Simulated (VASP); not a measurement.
# SiO2 (P6_422) in VASP: further runs

The runs below take SiO2 through relaxation of shape and atoms at fixed volume, with r2SCAN.

Everything below comes from runs of VASP 6.6.1. Logs are shortened: lines on timing, memory, paths and dates and some standing lists are left out, and cuts for length are marked.

### Step 1. The cell of the first run

The structure is hexagonal, space group P6_422 (No. 181). The conventional cell has a = 5.110 Å, b = 5.110 Å, c = 5.596 Å, α = 90.00°, β = 90.00°, γ = 120.00°. Within 2.2 Å of Si (site symmetry 222) lie 4 O at 1.62 Å. O (site symmetry 2) has 2 Si at 1.62 Å within 2.2 Å.

### Step 2. Relaxation of shape and atoms at fixed volume, r2SCAN (14.06 Å³/atom)

POSCAR

```
SiO2
1.0
    5.1097769423      0.0000000000      0.0000000000
   -2.5548884711      4.4251966397      0.0000000000
    0.0000000000      0.0000000000      5.5959514335
Si O
3 6
Direct
    0.0000000000      0.5000000000      0.3333333333
    0.5000000000      0.5000000000      0.6666666667
    0.5000000000      0.0000000000      0.0000000000
    0.5834989518      0.7917494759      0.8333333333
    0.7917494759      0.5834989518      0.5000000000
    0.7917494759      0.2082505241      0.1666666667
    0.4165010482      0.2082505241      0.8333333333
    0.2082505241      0.4165010482      0.5000000000
    0.2082505241      0.7917494759      0.1666666667
```

INCAR.step1

```
  PREC = Accurate
  ENCUT = 600
  ISMEAR = 0
  SIGMA = 0.02
  LREAL = F
  LASPH = T
  NELM = 60
  GGA = PE
  ALGO = Normal
  EDIFF = 1E-4
  LWAVE = T
  LCHARG = F
```

INCAR.step2

```
  PREC = Accurate
  ENCUT = 600
  EDIFF = 1E-7
  ISMEAR = 0
  SIGMA = 0.02
  LREAL = F
  LASPH = T
  NELM = 60
  ALGO = Normal
  ISIF = 4
  LWAVE = F
  LCHARG = F
  METAGGA = R2SCAN
  LMIXTAU = T
  IBRION = 2
  NSW = 50
  EDIFFG = -0.01
  ISTART = 1
```

KPOINTS

```
regular mesh
0
Gamma
  6 6 4
```

Potentials or basis: VASP PAW PBE potentials, release 64 (Si, O).

Launch:

```sh
$ cat potpaw_PBE.64/Si/POTCAR potpaw_PBE.64/O/POTCAR > POTCAR
$ cp INCAR.step1 INCAR
$ mpirun -np 1 vasp_std > vasp.out
$ cp INCAR.step2 INCAR
$ mpirun -np 1 vasp_std > vasp.out
```

OUTCAR:

```text
PREC = Accurate
   ENCUT = 600
   EDIFF = 1E-7
   ISMEAR = 0
   LREAL = F
   LASPH = T
   NELM = 60
   ISIF = 4
   METAGGA = R2SCAN
   IBRION = 2
   NSW = 50
   EDIFFG = -0.01
   ISTART = 1

 ion  position               nearest neighbor table
   1  0.000  0.500  0.333-   6 1.62   9 1.62   8 1.62   5 1.62
   2  0.500  0.500  0.667-   4 1.62   7 1.62   5 1.62   8 1.62
   3  0.500  0.000  0.000-   4 1.62   7 1.62   6 1.62   9 1.62
   4  0.583  0.792  0.833-   2 1.62   3 1.62
   5  0.792  0.583  0.500-   1 1.62   2 1.62
   6  0.792  0.208  0.167-   1 1.62   3 1.62
   7  0.417  0.208  0.833-   2 1.62   3 1.62
   8  0.208  0.417  0.500-   1 1.62   2 1.62
   9  0.208  0.792  0.167-   1 1.62   3 1.62

  LATTYP: Found a hexagonal cell.
 ALAT       =     5.1097769423
 C/A-ratio  =     1.0951459323

  Lattice vectors:

 A1 = (   5.1097769423,   0.0000000000,   0.0000000000)
 A2 = (  -2.5548884711,   4.4251966397,   0.0000000000)
 A3 = (   0.0000000000,   0.0000000000,   5.5959514335)

Analysis of symmetry for initial positions (statically):
=====================================================================
 Subroutine PRICEL returns:
 Original cell was already a primitive cell.

 Routine SETGRP: Setting up the symmetry group for a
 hexagonal supercell.

 Subroutine GETGRP returns: Found 12 space group operations
 (whereof  4 operations were pure point group operations)
 out of a pool of 24 trial point group operations.

The static configuration has the point symmetry D_2 .
 The point group associated with its full space group is D_6 .

Analysis of symmetry for dynamics (positions and initial velocities):
=====================================================================
 Subroutine PRICEL returns:
 Original cell was already a primitive cell.

 Routine SETGRP: Setting up the symmetry group for a
 hexagonal supercell.

 Subroutine GETGRP returns: Found 12 space group operations
 (whereof  4 operations were pure point group operations)
 out of a pool of 24 trial point group operations.

The dynamic configuration has the point symmetry D_2 .
 The point group associated with its full space group is D_6 .

 Subroutine INISYM returns: Found 12 space group operations
 (whereof  4 operations are pure point group operations),
 and found     1 'primitive' translations

----------------------------------------------------------------------------------------

                                     Primitive cell

  volume of cell :     126.5344

  direct lattice vectors                    reciprocal lattice vectors
     5.109776942  0.000000000  0.000000000     0.195703259  0.112989329  0.000000000
    -2.554888471  4.425196640  0.000000000     0.000000000  0.225978658  0.000000000
     0.000000000  0.000000000  5.595951433     0.000000000  0.000000000  0.178700622

  length of vectors
     5.109776942  5.109776942  5.595951433     0.225978658  0.225978658  0.178700622

  position of ions in fractional coordinates (direct lattice)
     0.000000000  0.500000000  0.333333333
     0.500000000  0.500000000  0.666666667
     0.500000000  0.000000000  0.000000000
     0.583498952  0.791749476  0.833333333
     0.791749476  0.583498952  0.500000000
     0.791749476  0.208250524  0.166666667
     0.416501048  0.208250524  0.833333333
     0.208250524  0.416501048  0.500000000
     0.208250524  0.791749476  0.166666667

  ion indices of the primitive-cell ions
   primitive index   ion index
                 1           1
                 2           2
                 3           3
                 4           4
                 5           5
                 6           6
                 7           7
                 8           8
                 9           9

----------------------------------------------------------------------------------------

 KPOINTS: regular mesh

Automatic generation of k-mesh.
 Grid dimensions read from file:
 generate k-points for:    6    6    4

 Generating k-lattice:

  Cartesian coordinates                     Fractional coordinates (reciprocal lattice)
[... 39 lines left out ...]
   LNONCOLLINEAR =      F non collinear calculations
   LSORBIT =      F    spin-orbit coupling
   LASPH  =      T    aspherical Exc in radial PAW
   ENCUT  =  600.0 eV  44.10 Ry    6.64 a.u.  10.21 10.21 11.18*2*pi/ulx,y,z
   NELM   =     60;   NELMIN=  2; NELMDL=  0     # of ELM steps
   EDIFF  = 0.1E-06   stopping-criterion for ELM
   LREAL  =      F    real-space projection
   EDIFFG = -.1E-01   stopping-criterion for IOM
   NSW    =     50    number of steps for IOM
   IBRION =      2    ionic relax: 0-MD 1-quasi-New 2-CG
   NFREE  =      1    steps in history (QN), initial steepest desc. (CG)
   ISIF   =      4    stress and relaxation
   ISYM   =      2    0-nonsym 1-usesym 2-fastsym
   POTIM  = 0.5000    time-step for ionic-motion
   TEBEG  =    0.0;   TEEND  =   0.0 temperature during run
   PSTRESS=    0.0 pullay stress
   NELECT =      48.0000    total number of electrons
   NUPDOWN=      -1.0000    fix difference up-down
   EMIN   =  10.00;   EMAX   =-10.00  energy-range for DOS
   EFERMI =   0.00;   METHOD = LEGACY
   ISMEAR =     0;   SIGMA  =   0.02  broadening in eV -4-tet -1-fermi 0-gaus
   EFERMI_NEDOS =   21; number of points for ismear=-14 and -15
   IALGO  =     38    algorithm
   IMIX   =      4    mixing-type and parameters
     AMIX     =   0.40;   BMIX     =  1.00
     AMIX_MAG =   1.60;   BMIX_MAG =  1.00
  volume/ion in A,a.u.               =      14.06        94.88
  Fermi-wavevector in a.u.,A,eV,Ry     =   1.185093  2.239501 19.108639  1.404445
  Thomas-Fermi vector in A             =   2.321294
   LORBIT       =      0    0 simple, 1 ext, 2 COOP (PROOUT), +10 PAW based schemes
   METAGGA = R2SCAN    functional components
   LHFCALC =     F    Hartree Fock is set to
   AEXX    =    0.0000 exact exchange contribution
   IVDW    =     0    specifies the selected vdW correction
   LEPSILON=     F    determine dielectric tensor
   LRPA    =     F    only Hartree local field effects (RPA)
 conjugate gradient relaxation of ions
 non-spin polarized calculation
 Gauss-broadening in eV      SIGMA  =   0.02
  energy-cutoff  :      600.00
  volume of cell :      126.53
 maximum number of plane-waves:      4250
 NGX is ok and might be reduce to    42

--------------------------------------- Ionic step        1  -------------------------------------------

 number of electron      48.0000014 magnetization

 Free energy of the ion-electron system (eV)
  ---------------------------------------------------
  ext. energy  EPLUGINS =         0.00000000
  ---------------------------------------------------
  free energy    TOTEN  =       -89.32861382 eV

  energy without entropy =      -89.32861382  energy(sigma->0) =      -89.32861382

------------------------ aborting loop because EDIFF is reached ----------------------------------------

  FORCE on cell =-STRESS in cart. coord.  units (eV):
  Direction    XX          YY          ZZ          XY          YZ          ZX
  --------------------------------------------------------------------------------------
  -------------------------------------------------------------------------------------
  Total       -4.2742480     -4.2742480     -4.2639727     -0.0000000      0.0000000      0.0000000
  in kB      -54.1205062    -54.1205062    -53.9903998     -0.0000000      0.0000000      0.0000000
  external PRESSURE =     -54.0771374 kB  Pullay stress =       0.0000000 kB
[... 157 lines left out ...]
  energy  without entropy=      -89.3443233954  energy(sigma->0) =      -89.34432340

--------------------------------------- Ionic step        5  -------------------------------------------

 number of electron      48.0000013 magnetization

 Free energy of the ion-electron system (eV)
  ---------------------------------------------------
  ext. energy  EPLUGINS =         0.00000000
  ---------------------------------------------------
  free energy    TOTEN  =       -89.34445445 eV

  energy without entropy =      -89.34445445  energy(sigma->0) =      -89.34445445

 E-fermi :   0.0251     XC(G=0):  -9.0570

 val. band max:       -0.1217325095   @ k =   0.5000   0.0000   0.0000
 cond. band min:       6.0502283531   @ k =   0.0000   0.0000   0.0000
 fundamental gap:      6.1719608626
 Fermi energy:         0.0251071664

 k-point     1 :       0.0000    0.0000    0.0000
  band No.  band energies     occupation
      1     -20.4307      2.00000
      2     -19.0279      2.00000
      3     -19.0279      2.00000
      4     -18.4994      2.00000
      5     -18.4021      2.00000
      6     -18.4021      2.00000
[... 697 lines left out ...]
  FREE ENERGIE OF THE ION-ELECTRON SYSTEM (eV)
  ---------------------------------------------------
  free  energy   TOTEN  =       -89.3444544482 eV

  energy  without entropy=      -89.3444544482  energy(sigma->0) =      -89.34445445

 reached required accuracy - stopping structural energy minimisation
```

Wall time 12 min (1 thread of Intel Xeon 6975P-C (Granite Rapids), shared host); peak memory 0.34 GiB.

Results:

```
Free energy               : -89.3445 eV
Energy gained by relaxing : 1.8 meV/atom
Ionic steps               : 5
Pressure after relaxing   : -4.2 GPa
Band gap on the k mesh    : 6.17 eV (least direct gap 6.38 eV)
```

Stress tensor (GPa, compression positive):
```
-4.13  0.00  0.00
 0.00 -4.13  0.00
 0.00  0.00 -4.28
```

The path:
```csv
step,energy change (eV),largest force (eV/Å),pressure (GPa),volume (Å³)
1,0.0000,0.2417,-5.41,126.53
2,-0.0123,0.1122,-4.76,126.53
3,-0.0157,0.0068,-4.15,126.53
4,-0.0157,0.0001,-4.19,126.53
5,-0.0158,0.0003,-4.18,126.53
```

Final structure:
```
Si O
1.0
     5.11172    0.00000    0.00000
    -2.55586    4.42688    0.00000
     0.00000    0.00000    5.59170
Si O
3 6
Direct
  0.00000 0.50000 0.33333
  0.50000 0.50000 0.66667
  0.50000 0.00000 0.00000
  0.57853 0.78927 0.83333
  0.78927 0.57853 0.50000
  0.78927 0.21073 0.16667
  0.42147 0.21073 0.83333
  0.21073 0.42147 0.50000
  0.21073 0.78927 0.16667
```

Levels at points of the mesh, in eV from the valence-band top:
```csv
k point,band 22,band 23,band 24,band 25,band 26,band 27
"(0.00, 0.00, 0.00)",-0.44,-0.44,-0.21,6.17,9.62,9.62
"(0.50, 0.00, 0.00)",-1.01,-0.34,0.00,8.29,9.10,10.25
"(0.00, 0.00, 0.50)",-0.29,-0.01,-0.01,8.02,8.02,9.20
"(0.50, 0.00, 0.50)",-0.72,-0.70,-0.33,9.25,9.69,9.83
```

Caveat: the PAW data sets were made with another functional, which shifts forces and pressure a little. A k mesh can miss the band edges.

### Step 3. Relaxation of shape and atoms at fixed volume, r2SCAN (14.47 Å³/atom)

This run uses another cell than the first one, of 14.47 Å³/atom.

POSCAR

```
SiO2
1.0
    5.1639610014      0.0000000000      0.0000000000
   -2.5819805007      4.4721214114      0.0000000000
    0.0000000000      0.0000000000      5.6387203196
Si O
3 6
Direct
    0.0000000000      0.5000000000      0.3333333333
    0.5000000000      0.5000000000      0.6666666667
    0.5000000000      0.0000000000      0.0000000000
    0.5787137121      0.7893568561      0.8333333333
    0.7893568561      0.5787137121      0.5000000000
    0.7893568561      0.2106431439      0.1666666667
    0.4212862879      0.2106431439      0.8333333333
    0.2106431439      0.4212862879      0.5000000000
    0.2106431439      0.7893568561      0.1666666667
```

INCAR.step1

```
SYSTEM = SiO2
ALGO = Normal ; EDIFF = 1E-4
ENCUT = 600 ; GGA = PE
ISMEAR = 0 ; LASPH = .True.
LCHARG = .False. ; LREAL = .False.
LWAVE = .True. ; NELM = 60
PREC = Accurate ; SIGMA = 0.02
```

INCAR.step2

```
SYSTEM = SiO2
ALGO = Normal ; EDIFF = 1E-6
EDIFFG = -0.01 ; ENCUT = 600
IBRION = 2 ; ISIF = 4
ISMEAR = 0 ; ISTART = 1
LASPH = .True. ; LCHARG = .False.
LMIXTAU = .True. ; LREAL = .False.
LWAVE = .False. ; METAGGA = R2SCAN
NELM = 60 ; NSW = 50
PREC = Accurate ; SIGMA = 0.02
```

KPOINTS

```
k-points
0
Gamma
  6 6 4
  0 0 0
```

Potentials or basis: VASP PAW PBE potentials, release 64 (Si, O).

Launch:

```sh
$ cat potpaw_PBE.64/Si/POTCAR potpaw_PBE.64/O/POTCAR > POTCAR
$ cp INCAR.step1 INCAR
$ mpirun -np 1 vasp_std > vasp.out
$ cp INCAR.step2 INCAR
$ mpirun -np 1 vasp_std > vasp.out
```

Wall time 8.6 min (1 thread of Intel Xeon 6975P-C (Granite Rapids), shared host); peak memory 0.34 GiB.

It converged, with:

```yaml
Free_energy: -89.2143 eV
Energy_gained_by_relaxing: 1.4 meV/atom
Ionic_steps: 3
Pressure_after_relaxing: -7.9 GPa
Largest_force_after_relaxing: 0.009 eV/Å
Band_gap_on_the_k_mesh: 6.02 eV (least direct gap 6.25 eV)
```

Forces on the atoms (eV/Å):
```
Si   0.000  0.000  0.000
Si   0.000  0.000  0.000
Si   0.000  0.000  0.000
O    0.008  0.005  0.000
O    0.000  0.009  0.000
O    0.008 -0.005  0.000
O   -0.008 -0.005  0.000
O    0.000 -0.009  0.000
O   -0.008  0.005  0.000
```

Stress tensor (GPa, compression positive):
```
-7.81  0.00  0.00
 0.00 -7.81  0.00
 0.00  0.00 -7.97
```

The path:
| step | energy change (eV) | largest force (eV/Å) | pressure (GPa) | volume (Å³) |
| --- | --- | --- | --- | --- |
| 1 | 0.0000 | 0.2126 | -8.90 | 130.22 |
| 2 | -0.0097 | 0.1031 | -8.40 | 130.22 |
| 3 | -0.0126 | 0.0092 | -7.86 | 130.22 |

Final structure:
```xyz
9
Lattice="5.1645 0.0000 0.0000 -2.5823 4.4726 0.0000 0.0000 0.0000 5.6375" Properties=species:S:1:pos:R:3 pbc="T T T"
Si   -1.2911    2.2363    1.8792
Si    1.2911    2.2363    3.7583
Si    0.0000    4.4726    0.0000
O     0.9324    3.5201    4.6979
O     2.5823    2.5675    2.8187
O     3.5147    0.9525    0.9396
O     1.6499    0.9525    4.6979
O     0.0000    1.9051    2.8187
O    -0.9324    3.5201    0.9396
```

Levels at points of the mesh, in eV from the valence-band top:
```
           k point  band 21  band 22  band 23  band 24  band 25  band 26  band 27  band 28
(0.00, 0.00, 0.00)    -0.89    -0.41    -0.41    -0.22     6.02     9.49     9.49     9.64
(0.50, 0.00, 0.00)    -1.11    -1.00    -0.32     0.00     8.14     8.91    10.10    10.24
(0.00, 0.00, 0.50)    -1.04    -0.28    -0.01    -0.01     7.86     7.86     9.15    10.20
(0.50, 0.00, 0.50)    -0.89    -0.71    -0.70    -0.31     8.92     9.38     9.76     9.94
```

Caveat: the PAW data sets were made with another functional, which shifts forces and pressure a little. A k mesh can miss the band edges.

### Step 4. Relaxation of shape and atoms at fixed volume, r2SCAN (15.01 Å³/atom)

This run uses another cell than the first one, of 15.01 Å³/atom.

POSCAR

```
SiO2
1.0
    5.2309213121      0.0000000000      0.0000000000
   -2.6154606560      4.5301107414      0.0000000000
    0.0000000000      0.0000000000      5.7026524934
Si O
3 6
Direct
    0.0000000000      0.5000000000      0.3333333333
    0.5000000000      0.5000000000      0.6666666667
    0.5000000000      0.0000000000      0.0000000000
    0.5743902265      0.7871951133      0.8333333333
    0.7871951133      0.5743902265      0.5000000000
    0.7871951133      0.2128048867      0.1666666667
    0.4256097735      0.2128048867      0.8333333333
    0.2128048867      0.4256097735      0.5000000000
    0.2128048867      0.7871951133      0.1666666667
```

INCAR.step1

```
ALGO = Normal ; EDIFF = 1E-4
ENCUT = 600 ; GGA = PE
ISMEAR = 0 ; LASPH = True
LCHARG = False ; LREAL = False
LWAVE = True ; NELM = 60
PREC = Accurate ; SIGMA = 0.02
```

INCAR.step2

```
ALGO = Normal ; EDIFF = 1E-7
EDIFFG = -0.01 ; ENCUT = 600
IBRION = 2 ; ISIF = 4
ISMEAR = 0 ; ISTART = 1
LASPH = True ; LCHARG = False
LMIXTAU = True ; LREAL = False
LWAVE = False ; METAGGA = R2SCAN
NELM = 60 ; NSW = 50
PREC = Accurate ; SIGMA = 0.02
```

KPOINTS

```
k-points
0
Gamma
  6 6 4
```

Launch:

```sh
$ cat potpaw_PBE.64/Si/POTCAR potpaw_PBE.64/O/POTCAR > POTCAR
$ cp INCAR.step1 INCAR
$ mpirun -np 1 vasp_std > vasp.out
$ cp INCAR.step2 INCAR
$ mpirun -np 1 vasp_std > vasp.out
```

Run time: 9.2 min. Hardware: 1 thread of Intel Xeon 6975P-C (Granite Rapids), shared host; peak memory 0.33 GiB.

The run converged. Its results:

```yaml
Free_energy: -88.9153 eV
Energy_gained_by_relaxing: 1.9 meV/atom
Ionic_steps: 3
Pressure_after_relaxing: -12.2 GPa
Largest_force_after_relaxing: 0.010 eV/Å
Band_gap_on_the_k_mesh: 5.79 eV (least direct gap 6.03 eV)
```

Forces on the atoms (eV/Å):
```
Si   0.000  0.000  0.000
Si   0.000  0.000  0.000
Si   0.000  0.000  0.000
O    0.009  0.005  0.000
O    0.000  0.010  0.000
O    0.009 -0.005  0.000
O   -0.009 -0.005  0.000
O    0.000 -0.010  0.000
O   -0.009  0.005  0.000
```

Stress tensor (GPa, compression positive):
```
-12.21   0.00   0.00
  0.00 -12.21   0.00
  0.00   0.00 -12.30
```

The path:
```
step  energy change (eV)  largest force (eV/Å)  pressure (GPa)  volume (Å³)
   1              0.0000                0.2455          -13.32       135.13
   2             -0.0131                0.1237          -12.81       135.13
   3             -0.0175                0.0100          -12.24       135.13
```

Final structure:
```
Si O
1.0
     5.23258    0.00000    0.00000
    -2.61629    4.53155    0.00000
     0.00000    0.00000    5.69904
Si O
3 6
Direct
  0.00000 0.50000 0.33333
  0.50000 0.50000 0.66667
  0.50000 0.00000 0.00000
  0.56889 0.78444 0.83333
  0.78445 0.56889 0.50000
  0.78444 0.21555 0.16667
  0.43111 0.21555 0.83333
  0.21556 0.43111 0.50000
  0.21556 0.78444 0.16667
```

Levels at points of the mesh, in eV from the valence-band top:
| k point | band 20 | band 21 | band 22 | band 23 | band 24 | band 25 | band 26 | band 27 | band 28 | band 29 |
| --- | --- | --- | --- | --- | --- | --- | --- | --- | --- | --- |
| (0.00, 0.00, 0.00) | -0.83 | -0.83 | -0.39 | -0.39 | -0.24 | 5.79 | 9.30 | 9.30 | 9.38 | 9.38 |
| (0.50, 0.00, 0.00) | -1.08 | -1.07 | -0.98 | -0.30 | 0.00 | 7.88 | 8.65 | 9.88 | 10.03 | 10.25 |
| (0.00, 0.00, 0.50) | -1.82 | -0.97 | -0.28 | -0.01 | -0.01 | 7.61 | 7.61 | 9.07 | 9.86 | 9.86 |
| (0.50, 0.00, 0.50) | -1.24 | -0.86 | -0.71 | -0.67 | -0.29 | 8.45 | 8.96 | 9.65 | 9.81 | 9.96 |

Caveat: the PAW data sets were made with another functional, which shifts forces and pressure a little. A k mesh can miss the band edges.

### Step 5. The runs side by side

```tsv
cell	gap on the mesh (eV)	pressure (GPa)	largest force (eV/Å)
relaxed from a = 5.110, b = 5.110, c = 5.596 Å, angles 90.0, 90.0, 120.0°, 9 atoms, atomic positions A	6.17	-4.2	-
relaxed from a = 5.164, b = 5.164, c = 5.639 Å, angles 90.0, 90.0, 120.0°, 9 atoms, atomic positions B	6.02	-7.9	0.01
relaxed from a = 5.231, b = 5.231, c = 5.703 Å, angles 90.0, 90.0, 120.0°, 9 atoms, atomic positions C	5.79	-12.2	0.01
```

Alike in all rows: task relaxation of shape and atoms at fixed volume; level r2SCAN; potentials or basis VASP PAW PBE potentials, release 64 (Si, O); no spin polarisation; k mesh 6 × 6 × 4; cutoff (eV) 600; smearing gaussian 0.02 eV.

Caveats: the PAW data sets were made with another functional, which shifts forces and pressure a little.

Total energies depend on the potentials used, so only differences within one code and one set of settings carry meaning.
